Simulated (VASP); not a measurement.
# PtSe (Fm-3m) in VASP: further runs

PtSe is run at these levels: r2SCAN+U; tasks: single point.

All numbers are computed with VASP 6.6.1; they aren't measurements. Logs are shortened: lines on timing, memory, paths and dates and some standing lists are left out, and cuts for length are marked.

**1. The cell of the first run**

Symmetry: Fm-3m, No. 225, cubic system. Conventional cell: a = 5.597 Å, b = 5.597 Å, c = 5.597 Å, α = 90.00°, β = 90.00°, γ = 90.00°. Within 3.7 Å of Pt (site symmetry m-3m) lie 6 Se at 2.80 Å. Se (site symmetry m-3m) has 6 Pt at 2.80 Å within 3.7 Å.

**2. Single point, r2SCAN+U, collinear spin**

Input file POSCAR:

```
PtSe
1.0
    0.0000000000      2.7984111300      2.7984111300
    2.7984111300      0.0000000000      2.7984111300
    2.7984111300      2.7984111300      0.0000000000
Pt Se
1 1
Direct
    0.5000000000      0.5000000000      0.5000000000
    0.0000000000      0.0000000000      0.0000000000
```

Input file INCAR.step1:

```
SYSTEM = PtSe
ALGO = Normal ; EDIFF = 1E-5
ENCUT = 550 ; GGA = PE
GGA_COMPAT = .False. ; ISMEAR = 0
ISPIN = 2 ; LASPH = .True.
LCHARG = .False. ; LDAU = .True.
LDAUJ = 0.5 0 ; LDAUL = 2 -1
LDAUTYPE = 1 ; LDAUU = 4 0
LMAXMIX = 4 ; LREAL = .False.
LWAVE = .True. ; MAGMOM = 0.2 0.13
NBANDS = 19 ; NELM = 200
PREC = Accurate ; SIGMA = 0.05
```

Input file INCAR.step2:

```
SYSTEM = PtSe
ALGO = Normal ; EDIFF = 1E-6
ENCUT = 550 ; GGA_COMPAT = .False.
ISIF = 2 ; ISMEAR = 0
ISPIN = 2 ; ISTART = 1
LASPH = .True. ; LCHARG = .True.
LDAU = .True. ; LDAUJ = 0.5 0
LDAUL = 2 -1 ; LDAUPRINT = 1
LDAUTYPE = 1 ; LDAUU = 4 0
LELF = .True. ; LMAXMIX = 4
LMIXTAU = .True. ; LORBIT = 11
LREAL = .False. ; LVHAR = .True.
LWAVE = .False. ; MAGMOM = 0.2 0.13
METAGGA = R2SCAN ; NBANDS = 19
NELM = 200 ; PREC = Accurate
SIGMA = 0.05
```

Input file KPOINTS:

```
k-points
0
Gamma
  6 6 6
  0 0 0
```

Potentials or basis: VASP PAW PBE potentials, release 64 (Pt, Se).

Run with:

```console
cat potpaw_PBE.64/Pt/POTCAR potpaw_PBE.64/Se/POTCAR > POTCAR
cp INCAR.step1 INCAR
mpirun -np 1 vasp_std > vasp.out
cp INCAR.step2 INCAR
mpirun -np 1 vasp_std > vasp.out
```

OUTCAR:

```text
SYSTEM = PtSe
   EDIFF = 1E-6
   ENCUT = 550
   ISIF = 2
   ISMEAR = 0
   ISPIN = 2
   ISTART = 1
   LASPH = .True.
   LORBIT = 11
   LREAL = .False.
   METAGGA = R2SCAN
   NELM = 200
   PREC = Accurate

 ion  position               nearest neighbor table
   1  0.500  0.500  0.500-   2 2.80   2 2.80   2 2.80   2 2.80   2 2.80   2 2.80
   2  0.000  0.000  0.000-   1 2.80   1 2.80   1 2.80   1 2.80   1 2.80   1 2.80

  LATTYP: Found a face centered cubic cell.
 ALAT       =     5.5968222600

  Lattice vectors:

 A1 = (   0.0000000000,   2.7984111300,   2.7984111300)
 A2 = (   2.7984111300,   0.0000000000,   2.7984111300)
 A3 = (   2.7984111300,   2.7984111300,   0.0000000000)

Analysis of symmetry for initial positions (statically):
=====================================================================
 Subroutine PRICEL returns:
 Original cell was already a primitive cell.

 Routine SETGRP: Setting up the symmetry group for a
 face centered cubic supercell.

 Subroutine GETGRP returns: Found 48 space group operations
 (whereof 48 operations were pure point group operations)
 out of a pool of 48 trial point group operations.

The static configuration has the point symmetry O_h .

Analysis of symmetry for dynamics (positions and initial velocities):
=====================================================================
 Subroutine PRICEL returns:
 Original cell was already a primitive cell.

 Routine SETGRP: Setting up the symmetry group for a
 face centered cubic supercell.

 Subroutine GETGRP returns: Found 48 space group operations
 (whereof 48 operations were pure point group operations)
 out of a pool of 48 trial point group operations.

The dynamic configuration has the point symmetry O_h .

Analysis of structural, dynamic, and magnetic symmetry:
=====================================================================
 Subroutine PRICEL returns:
 Original cell was already a primitive cell.

 Routine SETGRP: Setting up the symmetry group for a
 face centered cubic supercell.

 Subroutine GETGRP returns: Found 48 space group operations
 (whereof 48 operations were pure point group operations)
 out of a pool of 48 trial point group operations.

The overall configuration has the point symmetry O_h .

 Subroutine INISYM returns: Found 48 space group operations
 (whereof 48 operations are pure point group operations),
 and found     1 'primitive' translations

----------------------------------------------------------------------------------------

                                     Primitive cell

  volume of cell :      43.8293

  direct lattice vectors                    reciprocal lattice vectors
     0.000000000  2.798411130  2.798411130    -0.178672817  0.178672817  0.178672817
     2.798411130  0.000000000  2.798411130     0.178672817 -0.178672817  0.178672817
     2.798411130  2.798411130  0.000000000     0.178672817  0.178672817 -0.178672817

  length of vectors
     3.957550973  3.957550973  3.957550973     0.309470397  0.309470397  0.309470397

  position of ions in fractional coordinates (direct lattice)
     0.500000000  0.500000000  0.500000000
     0.000000000  0.000000000  0.000000000

  ion indices of the primitive-cell ions
   primitive index   ion index
                 1           1
                 2           2

----------------------------------------------------------------------------------------

 KPOINTS: k-points

Automatic generation of k-mesh.
 Grid dimensions read from file:
 generate k-points for:    6    6    6

 Generating k-lattice:

  Cartesian coordinates                     Fractional coordinates (reciprocal lattice)
    -0.029778803  0.029778803  0.029778803     0.166666667  0.000000000  0.000000000
     0.029778803 -0.029778803  0.029778803     0.000000000  0.166666667  0.000000000
     0.029778803  0.029778803 -0.029778803     0.000000000  0.000000000  0.166666667

  Length of vectors
     0.051578400  0.051578400  0.051578400

  Shift w.r.t. Gamma in fractional coordinates (k-lattice)
     0.000000000  0.000000000  0.000000000

 Subroutine IBZKPT returns following result:
 ===========================================

 Found     16 irreducible k-points:

 Following reciprocal coordinates:
            Coordinates               Weight
  0.000000  0.000000  0.000000      1.000000
  0.166667  0.000000  0.000000      8.000000
  0.333333  0.000000  0.000000      8.000000
  0.500000  0.000000  0.000000      4.000000
  0.166667  0.166667  0.000000      6.000000
  0.333333  0.166667  0.000000     24.000000
[... 8 lines left out ...]
 -0.333333  0.333333  0.166667     24.000000
 -0.333333  0.500000  0.166667     12.000000
   k-points           NKPTS =     16   k-points in BZ     NKDIM =     16   number of bands    NBANDS=     19
   number of dos      NEDOS =    301   number of ions     NIONS =      2
   total plane-waves  NPLWV =  27000
   dimension x,y,z NGX =    30 NGY =   30 NGZ =   30
   dimension x,y,z NGXF=    60 NGYF=   60 NGZF=   60
   ions per type =               1   1
   NGX,Y,Z   is equivalent  to a cutoff of  12.60, 12.60, 12.60 a.u.
   NGXF,Y,Z  is equivalent  to a cutoff of  25.20, 25.20, 25.20 a.u.
 SYSTEM =  PtSe
   PREC   = accura    normal or accurate (medium, high low for compatibility)
   ISTART =      1    job   : 0-new  1-cont  2-samecut
   ICHARG =      0    charge: 1-file 2-atom 10-const
   ISPIN  =      2    spin polarized calculation?
   LNONCOLLINEAR =      F non collinear calculations
   LSORBIT =      F    spin-orbit coupling
   LASPH  =      T    aspherical Exc in radial PAW
   ENCUT  =  550.0 eV  40.42 Ry    6.36 a.u.   7.57  7.57  7.57*2*pi/ulx,y,z
   NELM   =    200;   NELMIN=  2; NELMDL=  0     # of ELM steps
   EDIFF  = 0.1E-05   stopping-criterion for ELM
   LREAL  =      F    real-space projection
   EDIFFG = 0.1E-04   stopping-criterion for IOM
   NSW    =      0    number of steps for IOM
   IBRION =     -1    ionic relax: 0-MD 1-quasi-New 2-CG
   NFREE  =      0    steps in history (QN), initial steepest desc. (CG)
   ISIF   =      2    stress and relaxation
   ISYM   =      2    0-nonsym 1-usesym 2-fastsym
   POTIM  = 0.5000    time-step for ionic-motion
   TEBEG  =    0.0;   TEEND  =   0.0 temperature during run
   PSTRESS=    0.0 pullay stress
   NELECT =      16.0000    total number of electrons
[... 6 lines left out ...]
   IMIX   =      4    mixing-type and parameters
     AMIX     =   0.40;   BMIX     =  1.00
     AMIX_MAG =   1.60;   BMIX_MAG =  1.00
  volume/ion in A,a.u.               =      21.91       147.89
  Fermi-wavevector in a.u.,A,eV,Ry     =   1.170020  2.211017 18.625654  1.368947
  Thomas-Fermi vector in A             =   2.306485
   LORBIT       =     11    0 simple, 1 ext, 2 COOP (PROOUT), +10 PAW based schemes
 LDA+U is selected, type is set to LDAUTYPE =  1
   angular momentum for each species LDAUL =     2   -1
   U (eV)           for each species LDAUU =   4.0  0.0
   J (eV)           for each species LDAUJ =   0.5  0.0
   METAGGA = R2SCAN    functional components
   LHFCALC =     F    Hartree Fock is set to
   AEXX    =    0.0000 exact exchange contribution
   IVDW    =     0    specifies the selected vdW correction
   LEPSILON=     F    determine dielectric tensor
   LRPA    =     F    only Hartree local field effects (RPA)
 spin polarized calculation
 Gauss-broadening in eV      SIGMA  =   0.05
  energy-cutoff  :      550.00
  volume of cell :       43.83
 maximum number of plane-waves:      1303
   NGX = 15   NGY = 15   NGZ = 15

atom =   1  type =  1  l = 2

 onsite density matrix

spin component  1

  0.9226 -0.0000 -0.0000  0.0000  0.0000
 -0.0000  0.9226  0.0000 -0.0000 -0.0000
 -0.0000  0.0000  0.7751  0.0000  0.0000
  0.0000 -0.0000  0.0000  0.9226  0.0000
  0.0000 -0.0000  0.0000  0.0000  0.7751

spin component  2

  0.9162 -0.0000  0.0000  0.0000 -0.0000
 -0.0000  0.9162 -0.0000 -0.0000  0.0000
  0.0000 -0.0000  0.6719 -0.0000 -0.0000
  0.0000 -0.0000 -0.0000  0.9162 -0.0000
 -0.0000  0.0000 -0.0000 -0.0000  0.6719

 occupancies and eigenvectors

  o =  0.6719  v =  0.0000  0.0000  0.0000  0.0000  0.0000  0.0000 -0.0000 -0.0570 -0.0000 -0.9984      0.0000  0.0000  0.0000  0.0000  0.0000  0.0000  0.0000  0.0000  0.0000  0.0000
  o =  0.6719  v =  0.0000  0.0000  0.0000  0.0000  0.0000  0.0000  0.0000  0.9984  0.0000 -0.0570      0.0000  0.0000  0.0000  0.0000  0.0000  0.0000  0.0000  0.0000  0.0000  0.0000
  o =  0.7751  v =  0.0000 -0.0000  0.1234 -0.0000 -0.9924  0.0000  0.0000  0.0000  0.0000  0.0000      0.0000  0.0000  0.0000  0.0000  0.0000  0.0000  0.0000  0.0000  0.0000  0.0000
  o =  0.7751  v =  0.0000 -0.0000 -0.9924 -0.0000 -0.1234  0.0000  0.0000  0.0000  0.0000  0.0000      0.0000  0.0000  0.0000  0.0000  0.0000  0.0000  0.0000  0.0000  0.0000  0.0000
  o =  0.9162  v =  0.0000  0.0000  0.0000  0.0000  0.0000  0.0000  0.9741 -0.0000 -0.2263 -0.0000      0.0000  0.0000  0.0000  0.0000  0.0000  0.0000  0.0000  0.0000  0.0000  0.0000
  o =  0.9162  v =  0.0000  0.0000  0.0000  0.0000  0.0000  0.0000 -0.2263  0.0000 -0.9741  0.0000      0.0000  0.0000  0.0000  0.0000  0.0000  0.0000  0.0000  0.0000  0.0000  0.0000
  o =  0.9162  v =  0.0000  0.0000  0.0000  0.0000  0.0000  1.0000  0.0000  0.0000  0.0000  0.0000      0.0000  0.0000  0.0000  0.0000  0.0000  0.0000  0.0000  0.0000  0.0000  0.0000
  o =  0.9226  v =  0.0000 -0.4737  0.0000  0.8807 -0.0000  0.0000  0.0000  0.0000  0.0000  0.0000      0.0000  0.0000  0.0000  0.0000  0.0000  0.0000  0.0000  0.0000  0.0000  0.0000
  o =  0.9226  v =  0.0000  0.8807 -0.0000  0.4737 -0.0000  0.0000  0.0000  0.0000  0.0000  0.0000      0.0000  0.0000  0.0000  0.0000  0.0000  0.0000  0.0000  0.0000  0.0000  0.0000
  o =  0.9226  v =  1.0000  0.0000  0.0000  0.0000  0.0000  0.0000  0.0000  0.0000  0.0000  0.0000      0.0000  0.0000  0.0000  0.0000  0.0000  0.0000  0.0000  0.0000  0.0000  0.0000

 number of electron      16.0000000 magnetization       0.3854406

 Free energy of the ion-electron system (eV)
  ---------------------------------------------------
  ext. energy  EPLUGINS =         0.00000000
  ---------------------------------------------------
  free energy    TOTEN  =       -63.07352928 eV

  energy without entropy =      -63.07109480  energy(sigma->0) =      -63.07231204

 E-fermi :   4.6030     XC(G=0): -11.1821

 val. band max:        4.5646785877   @ k =   0.1667   0.0000   0.0000
 cond. band min:       4.7123184646   @ k =   0.3333   0.1667   0.0000
 fundamental gap:      0.1476398769
 Fermi energy:         4.6030484247

 spin component 1

 k-point     1 :       0.0000    0.0000    0.0000
  band No.  band energies     occupation
      1      -9.6725      1.00000
      2       1.5290      1.00000
      3       1.5290      1.00000
      4       1.5290      1.00000
      5       1.8648      1.00000
      6       1.8648      1.00000
[... 328 lines left out ...]
      5       2.3670      1.00000
      6       2.5833      1.00000
[... 11 lines left out ...]
     18      25.1346      0.00000
     19      25.1366      0.00000
 Fermi energy:         4.6030484247

 spin component 2

 k-point     1 :       0.0000    0.0000    0.0000
  band No.  band energies     occupation
      1      -9.5285      1.00000
      2       1.6074      1.00000
      3       1.6074      1.00000
      4       1.6074      1.00000
      5       2.5819      1.00000
      6       2.5820      1.00000
[... 329 lines left out ...]
      6       2.6743      1.00000
[... 11 lines left out ...]
     18      25.2420      0.00000
     19      25.2570      0.00000

------------------------ aborting loop because EDIFF is reached ----------------------------------------

  FORCE on cell =-STRESS in cart. coord.  units (eV):
  Direction    XX          YY          ZZ          XY          YZ          ZX
  --------------------------------------------------------------------------------------
  -------------------------------------------------------------------------------------
  Total       -4.7399551     -4.7399551     -4.7399551      0.0000000      0.0000000      0.0000000
  in kB     -173.2687553   -173.2687553   -173.2687553      0.0000000      0.0000000      0.0000000
  external PRESSURE =    -173.2687553 kB  Pullay stress =       0.0000000 kB

 VOLUME and BASIS-vectors are now :
 -----------------------------------------------------------------------------
  energy-cutoff  :      550.00
  volume of cell :       43.83
      direct lattice vectors                 reciprocal lattice vectors
     0.000000000  2.798411130  2.798411130    -0.178672817  0.178672817  0.178672817
     2.798411130  0.000000000  2.798411130     0.178672817 -0.178672817  0.178672817
     2.798411130  2.798411130  0.000000000     0.178672817  0.178672817 -0.178672817

 POSITION                                       TOTAL-FORCE (eV/Angst)
 -----------------------------------------------------------------------------------
      2.79841      2.79841      2.79841         0.000000     -0.000000      0.000000
      0.00000      0.00000      0.00000        -0.000000      0.000000     -0.000000
 -----------------------------------------------------------------------------------
    total drift:                                0.000000     -0.000000      0.000000

  FREE ENERGIE OF THE ION-ELECTRON SYSTEM (eV)
  ---------------------------------------------------
  free  energy   TOTEN  =       -63.0735292787 eV

  energy  without entropy=      -63.0710947958  energy(sigma->0) =      -63.07231204

 total charge

# of ion       s       p       d       tot
------------------------------------------
    1        0.487   0.250   8.362   9.099
    2        1.488   2.134   0.052   3.674
--------------------------------------------------
tot          1.975   2.384   8.414  12.774

 magnetization (x)

# of ion       s       p       d       tot
------------------------------------------
    1        0.011   0.014   0.226   0.252
    2        0.004   0.083   0.004   0.091
--------------------------------------------------
tot          0.015   0.097   0.230   0.343
```

Run time: 2 min. Hardware: 1 thread of Intel Xeon 8481C, shared host; peak memory 0.21 GiB.

What came out:

| Quantity | Value |
| --- | --- |
| Free energy | -63.0735 eV |
| Pressure | -17.3 GPa |
| Net moment | 0.39 μB per cell |
| Site moments | Pt +0.25; Se +0.09 μB |
| Valence electrons inside the program's atomic spheres | Pt 9.10; Se 3.67 |

Eigenvalues of the final occupation matrices:
```tsv
site	spin	trace	eigenvalues
site 1 d	1	4.32	0.78 0.78 0.92 0.92 0.92
site 1 d	2	4.09	0.67 0.67 0.92 0.92 0.92
```

Caveat: the cell stands under tension; a moment this small can come from the mesh or the smearing; the PAW data sets were made with another functional, which shifts forces and pressure a little; spin-orbit coupling is left out, which moves the levels of the heavy elements.

**3. Single point, r2SCAN+U, collinear spin**

POSCAR is that of step 2.

Input file INCAR.step1:

```
ALGO = Normal
EDIFF = 1E-5
ENCUT = 550
GGA = PE
GGA_COMPAT = False
ISMEAR = 0
ISPIN = 2
LASPH = True
LCHARG = False
LDAU = True
LDAUJ = 0.5 0
LDAUL = 2 -1
LDAUTYPE = 1
LDAUU = 4 0
LMAXMIX = 4
LREAL = False
LWAVE = True
MAGMOM = 0.2 0.13
NBANDS = 19
NELM = 200
PREC = Accurate
SIGMA = 0.05
```

Input file INCAR.step2:

```
ALGO = Normal
EDIFF = 1E-6
ENCUT = 550
GGA_COMPAT = False
ISIF = 2
ISMEAR = 0
ISPIN = 2
ISTART = 1
LASPH = True
LCHARG = False
LDAU = True
LDAUJ = 0.5 0
LDAUL = 2 -1
LDAUPRINT = 1
LDAUTYPE = 1
LDAUU = 4 0
LMAXMIX = 4
LMIXTAU = True
LORBIT = 11
LREAL = False
LWAVE = False
MAGMOM = 0.2 0.13
METAGGA = R2SCAN
NBANDS = 19
NELM = 200
PREC = Accurate
SIGMA = 0.05
```

Input file KPOINTS:

```
k-points
0
Gamma
  6 6 6
```

Potentials or basis: VASP PAW PBE potentials, release 64 (Pt, Se).

Run with:

```console
cat potpaw_PBE.64/Pt/POTCAR potpaw_PBE.64/Se/POTCAR > POTCAR
cp INCAR.step1 INCAR
mpirun -np 1 vasp_std > vasp.out
cp INCAR.step2 INCAR
mpirun -np 1 vasp_std > vasp.out
```

Run time: 99 s. Hardware: 1 thread of Intel Xeon 8481C, shared host; peak memory 0.21 GiB.

The run converged. Its results:

| Item | Value |
| --- | --- |
| Free energy | -63.0735 eV |
| Pressure | -17.3 GPa |
| Net moment | 0.39 μB per cell |
| Site moments | Pt +0.25; Se +0.09 μB |
| Valence electrons inside the program's atomic spheres | Pt 9.10; Se 3.67 |

Levels at points of the mesh, in eV from the Fermi level:
Spin up:
| k point | band 5 | band 6 | band 7 | band 8 | band 9 | band 10 | band 11 | band 12 |
| --- | --- | --- | --- | --- | --- | --- | --- | --- |
| (0.00, 0.00, 0.00) | -2.74 | -2.74 | -1.07 | -1.07 | -1.07 | 1.29 | 11.18 | 11.38 |
| (0.50, 0.00, 0.00) | -2.42 | -2.42 | -1.94 | 2.20 | 2.20 | 4.37 | 7.12 | 7.12 |
| (0.50, 0.50, 0.00) | -2.38 | -2.38 | -2.24 | -2.24 | -1.35 | 0.59 | 8.45 | 11.30 |
Spin down:
```
           k point  band 5  band 6  band 7  band 8  band 9  band 10  band 11  band 12
(0.00, 0.00, 0.00)   -2.02   -2.02   -0.93   -0.93   -0.93     1.40    11.22    11.47
(0.50, 0.00, 0.00)   -2.26   -2.26   -1.84    2.64    2.64     4.43     7.21     7.21
(0.50, 0.50, 0.00)   -2.24   -2.15   -2.15   -1.67   -0.63     0.73     8.52    11.38
```

Eigenvalues of the final occupation matrices:
```tsv
site	spin	trace	eigenvalues
site 1 d	1	4.32	0.78 0.78 0.92 0.92 0.92
site 1 d	2	4.09	0.67 0.67 0.92 0.92 0.92
```

Caveat: the cell stands under tension; a moment this small can come from the mesh or the smearing; the PAW data sets were made with another functional, which shifts forces and pressure a little; spin-orbit coupling is left out, which moves the levels of the heavy elements.

**4. Single point, r2SCAN+U, collinear spin**

POSCAR is that of step 3.

Input file INCAR.step1:

```
SYSTEM = PtSe
PREC = Accurate
ENCUT = 550
ISMEAR = 0
SIGMA = 0.05
LREAL = .FALSE.
LASPH = .TRUE.
NELM = 200
ISPIN = 2
MAGMOM = 0.09 0.05
LMAXMIX = 4
LDAU = .TRUE.
LDAUTYPE = 1
LDAUL = 2 -1
LDAUU = 4 0
LDAUJ = 0.5 0
NBANDS = 19
GGA = PE
ALGO = Normal
EDIFF = 1E-5
LWAVE = .TRUE.
LCHARG = .FALSE.
GGA_COMPAT = .FALSE.
```

Input file INCAR.step2:

```
SYSTEM = PtSe
PREC = Accurate
ENCUT = 550
EDIFF = 1E-6
ISMEAR = 0
SIGMA = 0.05
LREAL = .FALSE.
LASPH = .TRUE.
NELM = 200
ALGO = Normal
ISIF = 2
LWAVE = .FALSE.
LCHARG = .TRUE.
ISPIN = 2
MAGMOM = 0.09 0.05
LORBIT = 11
LMAXMIX = 4
LDAU = .TRUE.
LDAUTYPE = 1
LDAUL = 2 -1
LDAUU = 4 0
LDAUJ = 0.5 0
LDAUPRINT = 1
METAGGA = R2SCAN
LMIXTAU = .TRUE.
LELF = .TRUE.
LVHAR = .TRUE.
NBANDS = 19
ISTART = 1
GGA_COMPAT = .FALSE.
```

Input file KPOINTS:

```
regular mesh
0
G
  6 6 6
  0 0 0
```

Run with:

```console
cat potpaw_PBE.64/Pt/POTCAR potpaw_PBE.64/Se/POTCAR > POTCAR
cp INCAR.step1 INCAR
mpirun -np 1 vasp_std > vasp.out
cp INCAR.step2 INCAR
mpirun -np 1 vasp_std > vasp.out
```

Run time: 4.5 min. Hardware: 1 thread of Intel Xeon 8481C, shared host; peak memory 0.21 GiB.

Results (log left out):

```yaml
Free_energy: -63.0735 eV
Pressure: -17.3 GPa
Net_moment: 0.39 μB per cell
Site_moments: Pt +0.25; Se +0.09 μB
Valence_electrons_inside_the_program's_atomic_spheres: Pt 9.10; Se 3.67
```

Levels at points of the mesh, in eV from the Fermi level:
Spin up:
| k point | band 5 | band 6 | band 7 | band 8 | band 9 | band 10 | band 11 | band 12 |
| --- | --- | --- | --- | --- | --- | --- | --- | --- |
| (0.00, 0.00, 0.00) | -2.74 | -2.74 | -1.07 | -1.07 | -1.07 | 1.29 | 11.18 | 11.38 |
| (0.50, 0.00, 0.00) | -2.42 | -2.41 | -1.94 | 2.20 | 2.20 | 4.37 | 7.12 | 7.12 |
| (0.50, 0.50, 0.00) | -2.38 | -2.38 | -2.24 | -2.24 | -1.35 | 0.59 | 8.45 | 11.30 |
Spin down:
```
           k point  band 6  band 7  band 8  band 9  band 10  band 11
(0.00, 0.00, 0.00)   -2.02   -0.93   -0.93   -0.93     1.40    11.22
(0.50, 0.00, 0.00)   -2.26   -1.84    2.64    2.64     4.43     7.21
(0.50, 0.50, 0.00)   -2.15   -2.15   -1.67   -0.63     0.73     8.52
```

Eigenvalues of the final occupation matrices:
| site | spin | trace | eigenvalues |
| --- | --- | --- | --- |
| site 1 d | 1 | 4.32 | 0.78 0.78 0.92 0.92 0.92 |
| site 1 d | 2 | 4.09 | 0.67 0.67 0.92 0.92 0.92 |

Caveat: the cell stands under tension; a moment this small can come from the mesh or the smearing; the PAW data sets were made with another functional, which shifts forces and pressure a little; spin-orbit coupling is left out, which moves the levels of the heavy elements.
